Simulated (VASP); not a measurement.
Set up this calculation in VASP 6.6.1, as the native input.

```
Task                   : single point
Functional             : LDA
Potentials or basis    : VASP PAW LDA potentials, release 64 (Zr_sv, Ag)
Cutoff                 : 500 eV
k mesh                 : 5 × 5 × 5
Occupations            : gaussian, width 0.15 eV
Spin                   : no spin polarisation
Dipole correction      : no
Further INCAR settings : ALGO = Normal; EDIFF = 1e-06; NBANDS = 32
```

The structure of Zr3Ag lies in POSCAR:

```
Zr3Ag
1.0
    4.4164950000      0.0000000000      0.0000000000
    0.0000000000      4.4164950000      0.0000000000
    0.0000000000      0.0000000000      4.4164950000
Zr Ag
3 1
Direct
    0.5000000000      0.5000000000      0.0000000000
    0.0226423895      0.5000000000      0.5000000000
    0.5000000000      0.0000000000      0.5000000000
    0.0000000000      0.0000000000      0.0000000000
```

These files were run (other wordings do the same):

INCAR

```
PREC = Accurate
ENCUT = 500
EDIFF = 1E-6
ISMEAR = 0
SIGMA = 0.15
LREAL = F
LASPH = T
NELM = 120
ALGO = Normal
ISIF = 2
LWAVE = F
LCHARG = T
GGA = CA
LELF = T
LVHAR = T
NBANDS = 32
GGA_COMPAT = F
```

KPOINTS

```
regular mesh
0
Gamma
  5 5 5
```

Potentials or basis: VASP PAW LDA potentials, release 64 (Zr_sv, Ag).

Run with:

```console
$ cat potpaw_LDA.64/Zr_sv/POTCAR potpaw_LDA.64/Ag/POTCAR > POTCAR
$ mpirun -np 1 vasp_std > vasp.out
```

It gave:

```
Pressure               : -7.8 GPa
Largest force          : 0.657 eV/Å
Band gap on the k mesh : zero (an odd number of electrons rules out a gap without spin polarisation)
```

Caveat: the cell stands under tension.

Wall time 20 s on 1 thread of Intel(R) Xeon(R) Processor (Emerald Rapids), on a shared host, peak memory 0.17 GiB.
